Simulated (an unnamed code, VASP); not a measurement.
**Two plane-wave programs on CsCdPO4**

```xyz
28
Lattice="9.0589 0.0000 0.0000 0.0000 5.6406 0.0000 -0.0403 0.0000 9.4633" Properties=species:S:1:pos:R:3 pbc="T T T"
Cs    1.5951    4.9956    0.1561
Cs    7.4235    2.1753    9.3072
Cs    2.9371    5.2307    4.8898
Cs    6.0815    2.4104    4.5735
Cd    0.6666    2.4773    3.2299
Cd    8.3520    5.2976    6.2334
Cd    5.3985    4.9427    1.5412
Cd    3.6201    2.1224    7.9221
P     5.4169    4.9403    7.6741
P     3.6017    2.1200    1.7892
P     8.2877    5.1036    2.9023
P     0.7309    2.2833    6.5611
O     8.4709    3.8654    1.9761
O     0.5477    1.0451    7.4872
O     3.7743    0.6095    2.1433
O     5.2443    3.4298    7.3200
O     6.2044    5.0915    9.0097
O     2.8142    2.2712    0.4536
O     4.0126   -0.0364    7.7740
O     5.0060    2.7839    1.6893
O     8.9003    0.7093    2.2143
O     0.1183    3.5296    7.2490
O     9.0540    4.7519    4.2243
O    -0.0354    1.9316    5.2390
O     6.7753    5.3308    3.2134
O     2.2433    2.5105    6.2500
O     6.2197    5.6283    6.5278
O     2.7989    2.8080    2.9355
```

Alike in both runs: functional PBE; k mesh 3 × 4 × 3; occupations fermi-dirac, width 0.02 eV; no spin polarisation.

The unnamed code relaxed the structure, and its values are those at the end. VASP's run is a single point on that final structure, the one shown.

|  | VASP | unnamed code |
| --- | --- | --- |
| version | VASP 6.6.1 | unnamed code |
| potentials or method | VASP PAW PBE potentials, release 64 (Cs_sv, Cd_sv_GW, P, O) | plane-wave PAW, scalar-relativistic |
| plane-wave cutoff (eV) | 600 | 420 |
| valence electrons in the cell | 232 | 232 |

```tsv
	VASP	unnamed code	unnamed code less VASP
gap on the k mesh at the Fermi level (eV)	3.03	3.03	+0.007
rms of the force components (eV/Å)	0.029	0.007	-0.0218
```

The unnamed code's warnings: stress scf threshold loose.

Spin-orbit coupling is off throughout.

Time and hardware:

|  | unnamed code | VASP |
| --- | --- | --- |
| wall time | 15 min | not given |
| run on | 1 thread | 1 core |
| processor | Arm Neoverse V1 | AMD EPYC 7R43 (Zen 3) |
| launch command | `dft run input.yaml --threads 1 --pin off --max-ram 3072MiB --backend cpu --events-out ev --progress --plain --runs-dir out` | `mpirun -np 1 vasp_std > vasp.out` |

Each time is that of a single run on a host shared with other jobs, which can slow it. The unnamed code's time covers its whole relaxation, of 8 steps. The unnamed code was a development build. These times show the scale of the cost.
